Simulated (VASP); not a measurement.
# GaSb (F-43m) in VASP: single point with PBE+D3(BJ)

Aim: the single point of GaSb with PBE+D3(BJ).

Everything below comes from runs of VASP 6.6.1. Logs are shortened: lines on timing, memory, paths and dates and some standing lists are left out, and cuts for length are marked.

## Step 1: The cell of the first run

It takes space group F-43m (No. 216, cubic). Conventional cell: a = 6.130 Å, b = 6.130 Å, c = 6.130 Å, α = 90.00°, β = 90.00°, γ = 90.00°. Within 3.5 Å of Ga (site symmetry -43m) lie 4 Sb at 2.65 Å. Within 3.5 Å of Sb (site symmetry -43m) lie 4 Ga at 2.65 Å.

## Step 2: Single point, PBE+D3(BJ)

File POSCAR:

```
GaSb
1.0
    0.0000000000      3.0648645837      3.0648645837
    3.0648645837      0.0000000000      3.0648645837
    3.0648645837      3.0648645837      0.0000000000
Ga Sb
1 1
Direct
    0.0000000000      0.0000000000      0.0000000000
    0.2500000000      0.2500000000      0.2500000000
```

File INCAR.step1:

```
PREC = Accurate
ENCUT = 400
EDIFF = 1E-6
ISMEAR = 0
SIGMA = 0.1
LREAL = False
LASPH = True
NELM = 120
ALGO = Normal
ISIF = 2
LWAVE = False
LCHARG = True
GGA = PE
IVDW = 12
NBANDS = 16
GGA_COMPAT = False
NEDOS = 2001
LORBIT = 11
```

File KPOINTS.step1:

```
Automatic mesh
0
Gamma
  12 12 12
```

File INCAR.step2:

```
PREC = Accurate
ENCUT = 400
EDIFF = 1E-6
ISMEAR = -5
SIGMA = 0.1
LREAL = False
LASPH = True
NELM = 120
ALGO = Normal
ISIF = 2
LWAVE = False
LCHARG = False
GGA = PE
IVDW = 12
LORBIT = 11
NBANDS = 16
NEDOS = 1001
ICHARG = 11
GGA_COMPAT = False
```

File KPOINTS.step2:

```
Automatic mesh
0
Gamma
  18 18 18
```

Potentials or basis: VASP PAW PBE potentials, release 64 (Ga_d, Sb).

Run with:

```bash
> cat potpaw_PBE.64/Ga_d/POTCAR potpaw_PBE.64/Sb/POTCAR > POTCAR
> cp INCAR.step1 INCAR
> cp KPOINTS.step1 KPOINTS
> mpirun -np 1 vasp_std > vasp.out
> cp INCAR.step2 INCAR
> cp KPOINTS.step2 KPOINTS
> mpirun -np 1 vasp_std > vasp.out
```

OUTCAR:

```text
PREC = Accurate
   ENCUT = 400
   EDIFF = 1E-6
   ISMEAR = -5
   LREAL = False
   LASPH = True
   NELM = 120
   ISIF = 2
   GGA = PE
   IVDW = 12
   LORBIT = 11
   ICHARG = 11
 IVDW          = 12

 ion  position               nearest neighbor table
   1  0.000  0.000  0.000-   2 2.65   2 2.65   2 2.65   2 2.65
   2  0.250  0.250  0.250-   1 2.65   1 2.65   1 2.65   1 2.65

  LATTYP: Found a face centered cubic cell.
 ALAT       =     6.1297291674

  Lattice vectors:

 A1 = (   0.0000000000,   3.0648645837,   3.0648645837)
 A2 = (   3.0648645837,   0.0000000000,   3.0648645837)
 A3 = (   3.0648645837,   3.0648645837,   0.0000000000)

Analysis of symmetry for initial positions (statically):
=====================================================================
 Subroutine PRICEL returns:
 Original cell was already a primitive cell.

 Routine SETGRP: Setting up the symmetry group for a
 face centered cubic supercell.

 Subroutine GETGRP returns: Found 24 space group operations
 (whereof 24 operations were pure point group operations)
 out of a pool of 48 trial point group operations.

The static configuration has the point symmetry T_d .

Analysis of symmetry for dynamics (positions and initial velocities):
=====================================================================
 Subroutine PRICEL returns:
 Original cell was already a primitive cell.

 Routine SETGRP: Setting up the symmetry group for a
 face centered cubic supercell.

 Subroutine GETGRP returns: Found 24 space group operations
 (whereof 24 operations were pure point group operations)
 out of a pool of 48 trial point group operations.

The dynamic configuration has the point symmetry T_d .

 Subroutine INISYM returns: Found 24 space group operations
 (whereof 24 operations are pure point group operations),
 and found     1 'primitive' translations

----------------------------------------------------------------------------------------

                                     Primitive cell

  volume of cell :      57.5790

  direct lattice vectors                    reciprocal lattice vectors
     0.000000000  3.064864584  3.064864584    -0.163139345  0.163139345  0.163139345
     3.064864584  0.000000000  3.064864584     0.163139345 -0.163139345  0.163139345
     3.064864584  3.064864584  0.000000000     0.163139345  0.163139345 -0.163139345

[... 89 lines left out ...]
   IBRION =     -1    ionic relax: 0-MD 1-quasi-New 2-CG
   NFREE  =      0    steps in history (QN), initial steepest desc. (CG)
   ISIF   =      2    stress and relaxation
   ISYM   =      2    0-nonsym 1-usesym 2-fastsym
   POTIM  = 0.5000    time-step for ionic-motion
   TEBEG  =    0.0;   TEEND  =   0.0 temperature during run
   PSTRESS=    0.0 pullay stress
   NELECT =      18.0000    total number of electrons
   NUPDOWN=      -1.0000    fix difference up-down
   EMIN   =  10.00;   EMAX   =-10.00  energy-range for DOS
   EFERMI =   0.00;   METHOD = LEGACY
   ISMEAR =    -5;   SIGMA  =   0.10  broadening in eV -4-tet -1-fermi 0-gaus
   EFERMI_NEDOS =   21; number of points for ismear=-14 and -15
   IALGO  =     38    algorithm
   IMIX   =      4    mixing-type and parameters
     AMIX     =   0.40;   BMIX     =  1.00
     AMIX_MAG =   1.60;   BMIX_MAG =  1.00
  volume/ion in A,a.u.               =      28.79       194.28
  Fermi-wavevector in a.u.,A,eV,Ry     =   1.111078  2.099632 16.796302  1.234493
  Thomas-Fermi vector in A             =   2.247637
   LORBIT       =     11    0 simple, 1 ext, 2 COOP (PROOUT), +10 PAW based schemes
   GGA     = PE    functional components
   LHFCALC =     F    Hartree Fock is set to
   AEXX    =    0.0000 exact exchange contribution
   IVDW    =    12    specifies the selected vdW correction
   LEPSILON=     F    determine dielectric tensor
   LRPA    =     F    only Hartree local field effects (RPA)
 non-spin polarized calculation
 Fermi weights with tetrahedron method with Bloechl corrections
  energy-cutoff  :      400.00
  volume of cell :       57.58
 maximum number of plane-waves:      1063

 number of electron      18.0000014 magnetization

 Free energy of the ion-electron system (eV)
  ---------------------------------------------------
  ext. energy  EPLUGINS =         0.00000000
  ---------------------------------------------------
  free energy    TOTEN  =        -7.35617906 eV

  energy without entropy =       -7.35617906  energy(sigma->0) =       -7.35617906

 E-fermi :   4.8117     XC(G=0):  -9.0645

 val. band max:        4.8106777500   @ k =   0.0000   0.0000   0.0000
 cond. band min:       4.8106782415   @ k =   0.0000   0.0000   0.0000
 fundamental gap:      0.0000004915
 Fermi energy:         4.8116780570

 k-point     1 :       0.0000    0.0000    0.0000
  band No.  band energies     occupation
      1     -10.2098      2.00000
      2     -10.2098      2.00000
      3     -10.2098      2.00000
      4     -10.1601      2.00000
      5     -10.1601      2.00000
      6      -6.6266      2.00000
[... 433 lines left out ...]
      3     -10.2034      2.00000
      4     -10.1612      2.00000
      5     -10.1602      2.00000
      6      -6.0309      2.00000
[... 8 lines left out ...]
     15      12.1131      0.00000
     16      12.9137      0.00000

 [... further k-points ...]

------------------------ aborting loop because EDIFF is reached ----------------------------------------

 Edisp (eV)   -0.66079

 E8    (eV) :    -0.3099

  FORCE on cell =-STRESS in cart. coord.  units (eV):
  Direction    XX          YY          ZZ          XY          YZ          ZX
  --------------------------------------------------------------------------------------
  -------------------------------------------------------------------------------------
  Total      -0.06880    -0.06880    -0.06880    -0.00000     0.00000    -0.00000
  in kB      -1.91440    -1.91440    -1.91440    -0.00000     0.00000    -0.00000
  external pressure =       -1.91 kB  Pullay stress =        0.00 kB

 VOLUME and BASIS-vectors are now :
 -----------------------------------------------------------------------------
  energy-cutoff  :      400.00
  volume of cell :       57.58
      direct lattice vectors                 reciprocal lattice vectors
     0.000000000  3.064864584  3.064864584    -0.163139345  0.163139345  0.163139345
     3.064864584  0.000000000  3.064864584     0.163139345 -0.163139345  0.163139345
     3.064864584  3.064864584  0.000000000     0.163139345  0.163139345 -0.163139345

 POSITION                                       TOTAL-FORCE (eV/Angst)
 -----------------------------------------------------------------------------------
      0.00000      0.00000      0.00000        -0.000000     -0.000000     -0.000000
      1.53243      1.53243      1.53243         0.000000      0.000000      0.000000
 -----------------------------------------------------------------------------------
    total drift:                                0.000001      0.000001      0.000001

  FREE ENERGIE OF THE ION-ELECTRON SYSTEM (eV)
  ---------------------------------------------------
  free  energy   TOTEN  =        -8.0169672699 eV

  energy  without entropy=       -8.0169672699  energy(sigma->0) =       -8.01696727

 total charge

# of ion       s       p       d       tot
------------------------------------------
    1        0.910   0.761   9.962  11.632
    2        1.130   1.337   0.027   2.494
--------------------------------------------------
tot          2.040   2.097   9.989  14.126
```

It took 97 s on 1 thread of Intel Xeon 8481C, shared host; peak memory 0.26 GiB.

What came out:

```yaml
Valence_electrons_inside_the_program's_atomic_spheres: Ga 11.63; Sb 2.49
Dispersion_energy_per_atom: -0.330 eV
```

Caveat: spin-orbit coupling is left out, which moves the levels of the heavy elements.
